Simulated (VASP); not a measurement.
# C (Fd-3m) in VASP: further runs, part 2 of 3

VASP 6.6.1. The steps go on from the part before.

## (3) Electric field gradients, PBE (volume scaled by 1.06)

Contents of INCAR:

```
  PREC = Accurate
  ENCUT = 520
  EDIFF = 1E-8
  ISMEAR = -1
  SIGMA = 0.05
  LREAL = False
  LASPH = True
  NELM = 120
  ALGO = Normal
  ISIF = 2
  LWAVE = False
  LCHARG = False
  GGA = PE
  LEFG = True
  NBANDS = 11
  GGA_COMPAT = False
```

Contents of KPOINTS:

```
regular mesh
0
Gamma
  13 13 13
```

Contents of POSCAR:

```
C
1.0
    0.0000000000      1.8208078262      1.8208078262
    1.8208078262      0.0000000000      1.8208078262
    1.8208078262      1.8208078262      0.0000000000
C
2
Direct
    0.0000000000      0.0000000000      0.0000000000
    0.2500000000      0.2500000000      0.2500000000
```

Potentials or basis: VASP PAW PBE potentials, release 64 (C).

The run is started by

```sh
cat potpaw_PBE.64/C/POTCAR > POTCAR
mpirun -np 1 vasp_std > vasp.out
```

OUTCAR:

```text
PREC = Accurate
   ENCUT = 520
   EDIFF = 1E-8
   ISMEAR = -1
   LREAL = False
   LASPH = True
   NELM = 120
   ISIF = 2
   GGA = PE

 ion  position               nearest neighbor table
   1  0.000  0.000  0.000-   2 1.58   2 1.58   2 1.58   2 1.58
   2  0.250  0.250  0.250-   1 1.58   1 1.58   1 1.58   1 1.58

  LATTYP: Found a face centered cubic cell.
 ALAT       =     3.6416156524

  Lattice vectors:

 A1 = (   0.0000000000,   1.8208078262,   1.8208078262)
 A2 = (   1.8208078262,   0.0000000000,   1.8208078262)
 A3 = (   1.8208078262,   1.8208078262,   0.0000000000)

Analysis of symmetry for initial positions (statically):
=====================================================================
 Subroutine PRICEL returns:
 Original cell was already a primitive cell.

 Routine SETGRP: Setting up the symmetry group for a
 face centered cubic supercell.

 Subroutine GETGRP returns: Found 48 space group operations
 (whereof 24 operations were pure point group operations)
 out of a pool of 48 trial point group operations.

The static configuration has the point symmetry T_d .
 The point group associated with its full space group is O_h .

Analysis of symmetry for dynamics (positions and initial velocities):
=====================================================================
 Subroutine PRICEL returns:
 Original cell was already a primitive cell.

 Routine SETGRP: Setting up the symmetry group for a
 face centered cubic supercell.

 Subroutine GETGRP returns: Found 48 space group operations
 (whereof 24 operations were pure point group operations)
 out of a pool of 48 trial point group operations.

The dynamic configuration has the point symmetry T_d .
 The point group associated with its full space group is O_h .

 Subroutine INISYM returns: Found 48 space group operations
 (whereof 24 operations are pure point group operations),
 and found     1 'primitive' translations

----------------------------------------------------------------------------------------

                                     Primitive cell

  volume of cell :      12.0732

  direct lattice vectors                    reciprocal lattice vectors
     0.000000000  1.820807826  1.820807826    -0.274603389  0.274603389  0.274603389
     1.820807826  0.000000000  1.820807826     0.274603389 -0.274603389  0.274603389
     1.820807826  1.820807826  0.000000000     0.274603389  0.274603389 -0.274603389

  length of vectors
     2.575011122  2.575011122  2.575011122     0.475627022  0.475627022  0.475627022

  position of ions in fractional coordinates (direct lattice)
     0.000000000  0.000000000  0.000000000
     0.250000000  0.250000000  0.250000000

  ion indices of the primitive-cell ions
   primitive index   ion index
                 1           1
                 2           2

----------------------------------------------------------------------------------------

 KPOINTS: regular mesh

Automatic generation of k-mesh.
 Grid dimensions read from file:
 generate k-points for:   13   13   13

[... 73 lines left out ...]
   PSTRESS=    0.0 pullay stress
   NELECT =       8.0000    total number of electrons
   NUPDOWN=      -1.0000    fix difference up-down
   EMIN   =  10.00;   EMAX   =-10.00  energy-range for DOS
   EFERMI =   0.00;   METHOD = LEGACY
   ISMEAR =    -1;   SIGMA  =   0.05  broadening in eV -4-tet -1-fermi 0-gaus
   EFERMI_NEDOS =   21; number of points for ismear=-14 and -15
   IALGO  =     38    algorithm
   IMIX   =      4    mixing-type and parameters
     AMIX     =   0.40;   BMIX     =  1.00
     AMIX_MAG =   1.60;   BMIX_MAG =  1.00
  volume/ion in A,a.u.               =       6.04        40.74
  Fermi-wavevector in a.u.,A,eV,Ry     =   1.427241  2.697095 27.715306  2.037018
  Thomas-Fermi vector in A             =   2.547432
   LORBIT       =      0    0 simple, 1 ext, 2 COOP (PROOUT), +10 PAW based schemes
   GGA     = PE    functional components
   LHFCALC =     F    Hartree Fock is set to
   AEXX    =    0.0000 exact exchange contribution
   IVDW    =     0    specifies the selected vdW correction
   LEPSILON=     F    determine dielectric tensor
   LRPA    =     F    only Hartree local field effects (RPA)
 non-spin polarized calculation
  energy-cutoff  :      520.00
  volume of cell :       12.07
 maximum number of plane-waves:       334
   NGX =  9   NGY =  9   NGZ =  9

 number of electron       8.0000002 magnetization

 Free energy of the ion-electron system (eV)
  ---------------------------------------------------
  ext. energy  EPLUGINS =         0.00000000
  ---------------------------------------------------
  free energy    TOTEN  =       -18.13858490 eV

  energy without entropy =      -18.13858490  energy(sigma->0) =      -18.13858490

 E-fermi :   9.8970     XC(G=0): -12.9401

 val. band max:        8.8488825539   @ k =   0.0000   0.0000   0.0000
 cond. band min:      12.8577387604   @ k =   0.3846   0.3846   0.0000
 fundamental gap:      4.0088562065
 Fermi energy:         9.8970340875

 k-point     1 :       0.0000    0.0000    0.0000
  band No.  band energies     occupation
      1     -11.8087      2.00000
      2       8.8489      2.00000
      3       8.8489      2.00000
      4       8.8489      2.00000
      5      14.2678      0.00000
      6      14.2678      0.00000
      7      14.2678      0.00000
      8      20.7822      0.00000
      9      27.3669      0.00000
     10      34.7118      0.00000
     11      34.7118      0.00000
[... 309 lines left out ...]
 k-point    24 :       0.4615    0.1538    0.0000
  band No.  band energies     occupation
      1      -7.0386      2.00000
      2      -1.8937      2.00000
      3       4.6136      2.00000
      4       5.1781      2.00000
      5      15.6790      0.00000
      6      18.9724      0.00000
      7      19.0093      0.00000
      8      22.1809      0.00000
      9      28.7136      0.00000
     10      31.0397      0.00000
     11      35.0456      0.00000

 [... further k-points ...]
[... 5 lines left out ...]
  --------------------------------------------------------------------------------------
  -------------------------------------------------------------------------------------
  Total       -1.6710980     -1.6710980     -1.6710980     -0.0000000      0.0000000     -0.0000000
  in kB     -221.7635489   -221.7635489   -221.7635489     -0.0000000      0.0000000     -0.0000000
  external PRESSURE =    -221.7635489 kB  Pullay stress =       0.0000000 kB

 VOLUME and BASIS-vectors are now :
 -----------------------------------------------------------------------------
  energy-cutoff  :      520.00
  volume of cell :       12.07
      direct lattice vectors                 reciprocal lattice vectors
     0.000000000  1.820807826  1.820807826    -0.274603389  0.274603389  0.274603389
     1.820807826  0.000000000  1.820807826     0.274603389 -0.274603389  0.274603389
     1.820807826  1.820807826  0.000000000     0.274603389  0.274603389 -0.274603389

 POSITION                                       TOTAL-FORCE (eV/Angst)
 -----------------------------------------------------------------------------------
      0.00000      0.00000      0.00000         0.000000     -0.000000      0.000000
      0.91040      0.91040      0.91040        -0.000000      0.000000     -0.000000
 -----------------------------------------------------------------------------------
    total drift:                                0.000000      0.000000      0.000000

  FREE ENERGIE OF THE ION-ELECTRON SYSTEM (eV)
  ---------------------------------------------------
  free  energy   TOTEN  =       -18.1385849033 eV

  energy  without entropy=      -18.1385849033  energy(sigma->0) =      -18.13858490

 Electric field gradients (V/A^2)
---------------------------------------------------------------------
 ion       V_xx      V_yy      V_zz      V_xy      V_xz      V_yz
---------------------------------------------------------------------
   1       0.000    -0.000    -0.000     0.000     0.000     0.000
   2       0.000    -0.000    -0.000     0.000     0.000     0.000
---------------------------------------------------------------------

 Electric field gradients after diagonalization (V/A^2)
 (convention: |V_zz| > |V_xx| > |V_yy|)
----------------------------------------------------------------------
 ion       V_xx      V_yy      V_zz     asymmetry (V_yy - V_xx)/ V_zz
----------------------------------------------------------------------
   1      -0.000    -0.000     0.000       0.000
   2      -0.000    -0.000     0.000       0.000
----------------------------------------------------------------------

           NMR quadrupolar parameters

 Cq : quadrupolar parameter    Cq=e*Q*V_zz/h
 eta: asymmetry parameters     (V_yy - V_xx)/ V_zz
 Q  : nuclear electric quadrupole moment in mb (millibarn)
----------------------------------------------------------------------
 ion       Cq(MHz)       eta       Q (mb)
----------------------------------------------------------------------
   1       0.000       0.000       1.000
   2       0.000       0.000       1.000
----------------------------------------------------------------------
```

Run time: 9.6 s. Hardware: 1 thread of Intel Xeon 6975P-C, shared host; peak memory 0.12 GiB.

Results:

- Free energy: -18.1386 eV
- Pressure: -22.2 GPa
- Band gap on the k mesh: 4.01 eV, indirect (least direct gap 5.42 eV)

Levels at points of the mesh, in eV from the valence-band top:
| k point | band 1 | band 2 | band 3 | band 4 | band 5 | band 6 | band 7 | band 8 |
| --- | --- | --- | --- | --- | --- | --- | --- | --- |
| (0.00, 0.00, 0.00) | -20.66 | 0.00 | 0.00 | 0.00 | 5.42 | 5.42 | 5.42 | 11.93 |

Caveat: without QUAD_EFG the Cq values of the log hold for a quadrupole moment of 1 mb, not for the nuclei. A k mesh can miss the band edges.

## (4) Electric field gradients, PBE (volume scaled by 1.06)

Contents of INCAR:

```
SYSTEM = C
PREC     = Accurate       ! precision mode
ENCUT    = 520            ! plane-wave cutoff, eV
EDIFF    = 1E-8           ! SCF threshold, eV
ISMEAR   = -1             ! smearing method
SIGMA    = 0.05           ! smearing width, eV
LREAL    = .FALSE.        ! projectors in reciprocal space
LASPH    = .TRUE.         ! aspherical terms in the spheres
NELM     = 120            ! most SCF steps
ALGO     = Normal         ! electronic algorithm
ISIF     = 2              ! what is computed and relaxed
LWAVE    = .FALSE.        ! write WAVECAR
LCHARG   = .FALSE.        ! write CHGCAR
GGA      = PE             ! functional
LEFG     = .TRUE.       
NBANDS   = 11             ! bands
GGA_COMPAT= .FALSE.
```

Contents of KPOINTS:

```
regular mesh
0
G
  13 13 13
  0 0 0
```

POSCAR is that of step 3.

Potentials or basis: VASP PAW PBE potentials, release 64 (C).

The run is started by

```sh
cat potpaw_PBE.64/C/POTCAR > POTCAR
mpirun -np 1 vasp_std > vasp.out
```

OUTCAR:

```text
SYSTEM = C
   PREC = Accurate
   ENCUT = 520
   EDIFF = 1E-8
   ISMEAR = -1
   LREAL = .FALSE.
   LASPH = .TRUE.
   NELM = 120
   ISIF = 2
   GGA = PE

 ion  position               nearest neighbor table
   1  0.000  0.000  0.000-   2 1.58   2 1.58   2 1.58   2 1.58
   2  0.250  0.250  0.250-   1 1.58   1 1.58   1 1.58   1 1.58

  LATTYP: Found a face centered cubic cell.
 ALAT       =     3.6416156524

  Lattice vectors:

 A1 = (   0.0000000000,   1.8208078262,   1.8208078262)
 A2 = (   1.8208078262,   0.0000000000,   1.8208078262)
 A3 = (   1.8208078262,   1.8208078262,   0.0000000000)

Analysis of symmetry for initial positions (statically):
=====================================================================
 Subroutine PRICEL returns:
 Original cell was already a primitive cell.

 Routine SETGRP: Setting up the symmetry group for a
 face centered cubic supercell.

 Subroutine GETGRP returns: Found 48 space group operations
[... 524 lines left out ...]
  volume of cell :       12.07
      direct lattice vectors                 reciprocal lattice vectors
     0.000000000  1.820807826  1.820807826    -0.274603389  0.274603389  0.274603389
     1.820807826  0.000000000  1.820807826     0.274603389 -0.274603389  0.274603389
     1.820807826  1.820807826  0.000000000     0.274603389  0.274603389 -0.274603389

 POSITION                                       TOTAL-FORCE (eV/Angst)
 -----------------------------------------------------------------------------------
      0.00000      0.00000      0.00000         0.000000     -0.000000      0.000000
      0.91040      0.91040      0.91040        -0.000000      0.000000     -0.000000
 -----------------------------------------------------------------------------------
    total drift:                                0.000000      0.000000      0.000000

  FREE ENERGIE OF THE ION-ELECTRON SYSTEM (eV)
  ---------------------------------------------------
  free  energy   TOTEN  =       -18.1385849033 eV

  energy  without entropy=      -18.1385849033  energy(sigma->0) =      -18.13858490

 Electric field gradients (V/A^2)
---------------------------------------------------------------------
 ion       V_xx      V_yy      V_zz      V_xy      V_xz      V_yz
---------------------------------------------------------------------
   1       0.000    -0.000    -0.000     0.000     0.000     0.000
   2       0.000    -0.000    -0.000     0.000     0.000     0.000
---------------------------------------------------------------------

 Electric field gradients after diagonalization (V/A^2)
 (convention: |V_zz| > |V_xx| > |V_yy|)
----------------------------------------------------------------------
 ion       V_xx      V_yy      V_zz     asymmetry (V_yy - V_xx)/ V_zz
----------------------------------------------------------------------
   1      -0.000    -0.000     0.000       0.000
   2      -0.000    -0.000     0.000       0.000
----------------------------------------------------------------------

           NMR quadrupolar parameters

 Cq : quadrupolar parameter    Cq=e*Q*V_zz/h
 eta: asymmetry parameters     (V_yy - V_xx)/ V_zz
 Q  : nuclear electric quadrupole moment in mb (millibarn)
----------------------------------------------------------------------
 ion       Cq(MHz)       eta       Q (mb)
----------------------------------------------------------------------
   1       0.000       0.000       1.000
   2       0.000       0.000       1.000
----------------------------------------------------------------------
```

OSZICAR:

```text
N       E                     dE             d eps       ncg     rms          rms(c)
DAV:   1     0.381113528400E+00    0.38111E+00   -0.47285E+03  1872   0.712E+02
DAV:   2    -0.182564229859E+02   -0.18638E+02   -0.18022E+02  2427   0.120E+02
DAV:   3    -0.186620852451E+02   -0.40566E+00   -0.40429E+00  2168   0.138E+01
DAV:   4    -0.186629193120E+02   -0.83407E-03   -0.83405E-03  1982   0.750E-01
DAV:   5    -0.186629203669E+02   -0.10549E-05   -0.10549E-05  2142   0.257E-02    0.512E+00
DAV:   6    -0.182694232506E+02    0.39350E+00   -0.20588E-01  1911   0.315E+00    0.306E+00
DAV:   7    -0.181368604836E+02    0.13256E+00   -0.25769E-01  1986   0.357E+00    0.661E-01
DAV:   8    -0.181385181753E+02   -0.16577E-02   -0.75057E-03  1923   0.635E-01    0.417E-02
DAV:   9    -0.181385646231E+02   -0.46448E-04   -0.63220E-05  2243   0.637E-02    0.234E-02
DAV:  10    -0.181385849078E+02   -0.20285E-04   -0.16413E-05  1956   0.348E-02    0.517E-03
DAV:  11    -0.181385849529E+02   -0.45045E-07   -0.26034E-07  2256   0.449E-03    0.595E-04
DAV:  12    -0.181385849071E+02    0.45775E-07   -0.21994E-08  2013   0.143E-03    0.336E-04
DAV:  13    -0.181385849033E+02    0.38432E-08   -0.11291E-09  1071   0.267E-04
   1 F= -.18138585E+02 E0= -.18138585E+02  d E =-.250774E-11
```

stdout:

```text
POSCAR found type information on POSCAR C
 POSCAR found :  1 types and       2 ions
 scaLAPACK will be used
 LDA part: xc-table for (Slater+PW92), standard interpolation
 POSCAR, INCAR and KPOINTS ok, starting setup
 FFT: planning ... GRIDC
 FFT: planning ... GRID_SOFT
 FFT: planning ... GRID
 WAVECAR not read
 entering main loop
ion   1

ion   2
```

It took 11 s on 1 thread of Intel Xeon 6975P-C, shared host; peak memory 0.12 GiB.

Results:

* Free energy: -18.1386 eV
* Pressure: -22.2 GPa
* Band gap on the k mesh: 4.01 eV, indirect (least direct gap 5.42 eV)

Levels at points of the mesh, in eV from the valence-band top:
```tsv
k point	band 2	band 3	band 4	band 5	band 6	band 7
(0.00, 0.00, 0.00)	0.00	0.00	0.00	5.42	5.42	5.42
```

Caveat: without QUAD_EFG the Cq values of the log hold for a quadrupole moment of 1 mb, not for the nuclei.

(Continued in part 3 of 3.)
